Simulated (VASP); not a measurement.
# Au (C2/m) in VASP: single point with PBE

Aim: the single point of Au with PBE.

Everything below comes from runs of VASP 6.6.1. Logs are shortened: lines on timing, memory, paths and dates and some standing lists are left out, and cuts for length are marked.

## Step 1: The cell of the first run

Symmetry: C2/m, No. 12, monoclinic system. Conventional cell: a = 5.222 Å, b = 2.966 Å, c = 5.267 Å, α = 90.00°, β = 97.50°, γ = 90.00°. Au (site symmetry m) has 12 Au at 2.82 to 3.27 Å within 3.7 Å.

## Step 2: Single point, PBE (strained and its atoms moved)

Contents of INCAR:

```
SYSTEM = Au
PREC     = Accurate       ! precision mode
ENCUT    = 520            ! plane-wave cutoff, eV
EDIFF    = 1E-7           ! SCF threshold, eV
ISMEAR   = 0              ! smearing method
SIGMA    = 0.1            ! smearing width, eV
LREAL    = .FALSE.        ! projectors in reciprocal space
LASPH    = .TRUE.         ! aspherical terms in the spheres
NELM     = 100            ! most SCF steps
ALGO     = Fast           ! electronic algorithm
ISIF     = 2              ! what is computed and relaxed
LWAVE    = .FALSE.        ! write WAVECAR
LCHARG   = .FALSE.        ! write CHGCAR
GGA      = PE             ! functional
NBANDS   = 18             ! bands
```

Contents of KPOINTS:

```
regular mesh
0
G
  14 14 8
  0 0 0
```

Contents of POSCAR:

```
Au
1.0
    2.9975253569      0.0184729899     -0.1739999046
   -1.4827646000      2.5682372914      0.0000025520
   -0.2928000000     -0.1690432000      5.2564920000
Au
2
Direct
    0.2951398627      0.6475699314      0.7442076664
    0.7048601373      0.3524300686      0.2557923336
```

Potentials or basis: VASP PAW PBE potentials, release 64 (Au).

The run is started by

```console
$ cat potpaw_PBE.64/Au/POTCAR > POTCAR
$ mpirun -np 1 vasp_std > vasp.out
```

OUTCAR:

```text
SYSTEM = Au
   PREC = Accurate
   ENCUT = 520
   EDIFF = 1E-7
   ISMEAR = 0
   LREAL = .FALSE.
   LASPH = .TRUE.
   NELM = 100
   ISIF = 2
   GGA = PE

 ion  position               nearest neighbor table
   1  0.295  0.648  0.744-   2 2.82   2 3.14   2 3.14   2 3.27   2 3.27   2 3.27
   2  0.705  0.352  0.256-   1 2.82   1 3.14   1 3.14   1 3.27   1 3.27   1 3.27

  LATTYP: Found a base centered monoclinic cell.
 ALAT       =     5.2219544177
 B/A-ratio  =     0.5678986832
 C/A-ratio  =     1.0086939361
 COS(beta)  =    -0.1305477422

  Lattice vectors:

 A1 = (   2.9975253569,   0.0184729899,  -0.1739999046)
 A2 = (   1.5147607569,   2.5867102813,  -0.1739973526)
 A3 = (  -0.2928000000,  -0.1690432000,   5.2564920000)

Analysis of symmetry for initial positions (statically):
=====================================================================
 Subroutine PRICEL returns:
 Original cell was already a primitive cell.

 Routine SETGRP: Setting up the symmetry group for a
 base centered monoclinic supercell.

 Subroutine GETGRP returns: Found  4 space group operations
 (whereof  4 operations were pure point group operations)
 out of a pool of  4 trial point group operations.

The static configuration has the point symmetry C_2h.

Analysis of symmetry for dynamics (positions and initial velocities):
=====================================================================
 Subroutine PRICEL returns:
 Original cell was already a primitive cell.

 Routine SETGRP: Setting up the symmetry group for a
 base centered monoclinic supercell.

 Subroutine GETGRP returns: Found  4 space group operations
 (whereof  4 operations were pure point group operations)
 out of a pool of  4 trial point group operations.

The dynamic configuration has the point symmetry C_2h.

 Subroutine INISYM returns: Found  4 space group operations
 (whereof  4 operations are pure point group operations),
 and found     1 'primitive' translations

----------------------------------------------------------------------------------------

                                     Primitive cell

  volume of cell :      40.4359

  direct lattice vectors                    reciprocal lattice vectors
     2.997525357  0.018472990 -0.173999905     0.333859963  0.192753089  0.024795585
    -1.482764600  2.568237291  0.000002552    -0.001673999  0.388405629  0.012397467
    -0.292800000 -0.169043200  5.256492000     0.011051402  0.006380306  0.191061719

  length of vectors
     3.002628096  2.965541037  5.267353756     0.386304348  0.388607041  0.191487395

  position of ions in fractional coordinates (direct lattice)
     0.295139863  0.647569931  0.744207666
     0.704860137  0.352430069  0.255792334

  ion indices of the primitive-cell ions
   primitive index   ion index
                 1           1
                 2           2

----------------------------------------------------------------------------------------

 KPOINTS: regular mesh

Automatic generation of k-mesh.
 Grid dimensions read from file:
 generate k-points for:   14   14    8

 Generating k-lattice:

  Cartesian coordinates                     Fractional coordinates (reciprocal lattice)
     0.023847140  0.013768078  0.001771113     0.071428571  0.000000000  0.000000000
    -0.000119571  0.027743259  0.000885533     0.000000000  0.071428571 -0.000000000
     0.001381425  0.000797538  0.023882715     0.000000000  0.000000000  0.125000000

  Length of vectors
     0.027593168  0.027757646  0.023935924

  Shift w.r.t. Gamma in fractional coordinates (k-lattice)
     0.000000000  0.000000000  0.000000000

 Subroutine IBZKPT returns following result:
 ===========================================

 Found    429 irreducible k-points:

 Following reciprocal coordinates:
            Coordinates               Weight
  0.000000  0.000000  0.000000      1.000000
  0.071429 -0.000000  0.000000      2.000000
  0.142857 -0.000000  0.000000      2.000000
  0.214286 -0.000000  0.000000      2.000000
  0.285714 -0.000000  0.000000      2.000000
  0.357143 -0.000000  0.000000      2.000000
[... 16 lines left out ...]
 -0.071429  0.142857  0.000000      2.000000
  0.000000  0.214286  0.000000      4.000000
 [... further k-points ...]
   k-points           NKPTS =    429   k-points in BZ     NKDIM =    429   number of bands    NBANDS=     18
   number of dos      NEDOS =    301   number of ions     NIONS =      2
   total plane-waves  NPLWV =  23040
   dimension x,y,z NGX =    24 NGY =   24 NGZ =   40
   dimension x,y,z NGXF=    48 NGYF=   48 NGZF=   80
   ions per type =               2
   NGX,Y,Z   is equivalent  to a cutoff of  13.29, 13.45, 12.62 a.u.
   NGXF,Y,Z  is equivalent  to a cutoff of  26.58, 26.91, 25.25 a.u.
 SYSTEM =  Au
   PREC   = accura    normal or accurate (medium, high low for compatibility)
   ISTART =      0    job   : 0-new  1-cont  2-samecut
   ICHARG =      2    charge: 1-file 2-atom 10-const
   ISPIN  =      1    spin polarized calculation?
   LNONCOLLINEAR =      F non collinear calculations
   LSORBIT =      F    spin-orbit coupling
   LASPH  =      T    aspherical Exc in radial PAW
   ENCUT  =  520.0 eV  38.22 Ry    6.18 a.u.   5.58  5.51  9.79*2*pi/ulx,y,z
   NELM   =    100;   NELMIN=  2; NELMDL= -5     # of ELM steps
   EDIFF  = 0.1E-06   stopping-criterion for ELM
   LREAL  =      F    real-space projection
   EDIFFG = 0.1E-05   stopping-criterion for IOM
   NSW    =      0    number of steps for IOM
   IBRION =     -1    ionic relax: 0-MD 1-quasi-New 2-CG
   NFREE  =      0    steps in history (QN), initial steepest desc. (CG)
   ISIF   =      2    stress and relaxation
   ISYM   =      2    0-nonsym 1-usesym 2-fastsym
   POTIM  = 0.5000    time-step for ionic-motion
   TEBEG  =    0.0;   TEEND  =   0.0 temperature during run
   PSTRESS=    0.0 pullay stress
   NELECT =      22.0000    total number of electrons
   NUPDOWN=      -1.0000    fix difference up-down
   EMIN   =  10.00;   EMAX   =-10.00  energy-range for DOS
   EFERMI =   0.00;   METHOD = LEGACY
   ISMEAR =     0;   SIGMA  =   0.10  broadening in eV -4-tet -1-fermi 0-gaus
   EFERMI_NEDOS =   21; number of points for ismear=-14 and -15
   IALGO  =     68    algorithm
   IMIX   =      4    mixing-type and parameters
     AMIX     =   0.40;   BMIX     =  1.00
     AMIX_MAG =   1.60;   BMIX_MAG =  1.00
  volume/ion in A,a.u.               =      20.22       136.44
  Fermi-wavevector in a.u.,A,eV,Ry     =   1.336473  2.525567 24.302175  1.786159
  Thomas-Fermi vector in A             =   2.465097
   LORBIT       =      0    0 simple, 1 ext, 2 COOP (PROOUT), +10 PAW based schemes
   GGA     = PE    functional components
   LHFCALC =     F    Hartree Fock is set to
   AEXX    =    0.0000 exact exchange contribution
   IVDW    =     0    specifies the selected vdW correction
   LEPSILON=     F    determine dielectric tensor
   LRPA    =     F    only Hartree local field effects (RPA)
 non-spin polarized calculation
 RMM-DIIS sequential band-by-band and
 Gauss-broadening in eV      SIGMA  =   0.10
  energy-cutoff  :      520.00
  volume of cell :       40.44
 maximum number of plane-waves:      1114
   NGX = 11   NGY = 11   NGZ = 19

 number of electron      22.0000000 magnetization

 Free energy of the ion-electron system (eV)
  ---------------------------------------------------
  ext. energy  EPLUGINS =         0.00000000
  ---------------------------------------------------
  free energy    TOTEN  =        -6.21704925 eV

  energy without entropy =       -6.21247358  energy(sigma->0) =       -6.21476142

 E-fermi :   6.9032     XC(G=0): -11.7001

 val. band max:        6.9020049584   @ k =   0.5000   0.0714   0.2500
 cond. band min:       6.9033869455   @ k =   0.2857   0.5000   0.1250
 fundamental gap:      0.0013819872
 Fermi energy:         6.9031873557

 k-point     1 :       0.0000    0.0000    0.0000
  band No.  band energies     occupation
      1      -1.3176      2.00000
      2       0.7921      2.00000
      3       2.4089      2.00000
      4       2.9628      2.00000
      5       3.1669      2.00000
      6       3.1827      2.00000
[... 10 lines left out ...]
     17      24.1073      0.00000
     18      25.0989      0.00000

 k-point     2 :       0.0714   -0.0000    0.0000
  band No.  band energies     occupation
      1      -1.1730      2.00000
      2       0.9096      2.00000
      3       2.4294      2.00000
      4       2.9211      2.00000
      5       3.1314      2.00000
      6       3.2639      2.00000
[... 10 lines left out ...]
     17      23.6584      0.00000
     18      24.0109      0.00000

 k-point     3 :       0.1429   -0.0000    0.0000
  band No.  band energies     occupation
      1      -0.7534      2.00000
      2       1.2236      2.00000
      3       2.4450      2.00000
      4       2.8354      2.00000
      5       3.0656      2.00000
      6       3.4945      2.00000
[... 10 lines left out ...]
     17      22.5256      0.00000
     18      23.0376      0.00000

 k-point     4 :       0.2143   -0.0000    0.0000
  band No.  band energies     occupation
      1      -0.1127      2.00000
      2       1.5592      2.00000
      3       2.4509      2.00000
      4       2.7255      2.00000
      5       2.9642      2.00000
      6       3.4351      2.00000
[... 375 lines left out ...]
      4       2.7609      2.00000
      5       3.0817      2.00000
      6       3.3563      2.00000
[... 10 lines left out ...]
     17      17.3184      0.00000
     18      20.9373      0.00000

 k-point    23 :      -0.0714    0.1429    0.0000
  band No.  band energies     occupation
      1      -0.8858      2.00000
      2       1.1413      2.00000
      3       2.4922      2.00000
      4       3.0421      2.00000
      5       3.1100      2.00000
      6       3.2602      2.00000
[... 10 lines left out ...]
     17      22.8865      0.00000
     18      24.3252      0.00000

 k-point    24 :       0.0000    0.2143    0.0000
  band No.  band energies     occupation
      1      -0.1135      2.00000
      2       1.5866      2.00000
      3       2.5304      2.00000
      4       2.8051      2.00000
      5       2.9212      2.00000
      6       3.2641      2.00000
[... 10 lines left out ...]
     17      22.7323      0.00000
     18      22.9973      0.00000

 [... further k-points ...]
[... 5 lines left out ...]
  --------------------------------------------------------------------------------------
  -------------------------------------------------------------------------------------
  Total       -2.6512199     -2.7656465     -2.1384974      0.0990717      0.1362743      0.2360422
  in kB     -105.0484144   -109.5823023    -84.7329810      3.9254872      5.3995525      9.3526233
  external PRESSURE =     -99.7878992 kB  Pullay stress =       0.0000000 kB

 VOLUME and BASIS-vectors are now :
 -----------------------------------------------------------------------------
  energy-cutoff  :      520.00
  volume of cell :       40.44
      direct lattice vectors                 reciprocal lattice vectors
     2.997525357  0.018472990 -0.173999905     0.333859963  0.192753089  0.024795585
    -1.482764600  2.568237291  0.000002552    -0.001673999  0.388405629  0.012397467
    -0.292800000 -0.169043200  5.256492000     0.011051402  0.006380306  0.191061719

 POSITION                                       TOTAL-FORCE (eV/Angst)
 -----------------------------------------------------------------------------------
     -0.29341      1.54276      3.86057         0.108193      0.062466      0.322705
      1.51537      0.87490      1.22193        -0.108193     -0.062466     -0.322705
 -----------------------------------------------------------------------------------
    total drift:                               -0.000000     -0.000000      0.000000

  FREE ENERGIE OF THE ION-ELECTRON SYSTEM (eV)
  ---------------------------------------------------
  free  energy   TOTEN  =        -6.2170492503 eV

  energy  without entropy=       -6.2124735839  energy(sigma->0) =       -6.21476142
```

Wall time 3.5 min (1 thread of Intel Xeon Platinum 8488C (Sapphire Rapids), shared host); peak memory 0.36 GiB.

Results:

```
Free energy            : -6.2170 eV
Pressure               : -10.0 GPa
Largest force          : 0.346 eV/Å
Band gap on the k mesh : zero (bands 11 and 12 overlap by 4.79 eV)
```

Forces on the atoms (eV/Å):
```
Au   0.108  0.062  0.323
Au  -0.108 -0.062 -0.323
```

Stress tensor (GPa, compression positive):
```
-10.50   0.39   0.94
  0.39 -10.96   0.54
  0.94   0.54  -8.47
```

Levels at points of the mesh, in eV from the Fermi level:
| k point | band 7 | band 8 | band 9 | band 10 | band 11 | band 12 | band 13 | band 14 | band 15 | band 16 |
| --- | --- | --- | --- | --- | --- | --- | --- | --- | --- | --- |
| (0.00, 0.00, 0.00) | -3.63 | -2.87 | -2.67 | -2.31 | -2.07 | -0.57 | 1.61 | 14.70 | 14.82 | 16.14 |
| (0.50, 0.00, 0.00) | -3.23 | -1.97 | -1.76 | -1.62 | 0.73 | 1.13 | 4.33 | 5.13 | 8.53 | 10.05 |
| (0.00, 0.50, 0.00) | -2.81 | -2.04 | -1.69 | -1.64 | 0.40 | 1.54 | 4.70 | 6.04 | 6.57 | 10.44 |
| (0.00, 0.00, 0.50) | -3.76 | -3.68 | -2.67 | -2.62 | -2.26 | -2.07 | 8.38 | 9.09 | 14.98 | 15.07 |
| (0.50, 0.00, 0.50) | -2.17 | -1.77 | -1.75 | -1.64 | 0.11 | 1.27 | 2.41 | 4.29 | 9.46 | 12.91 |
| (0.00, 0.50, 0.50) | -2.40 | -2.14 | -1.67 | -1.63 | 0.72 | 1.41 | 2.81 | 3.60 | 10.88 | 11.89 |

Caveat: the cell differs from its parent crystal (strained and its atoms moved); the cell stands under tension; spin-orbit coupling is left out, which moves the levels of the heavy elements.
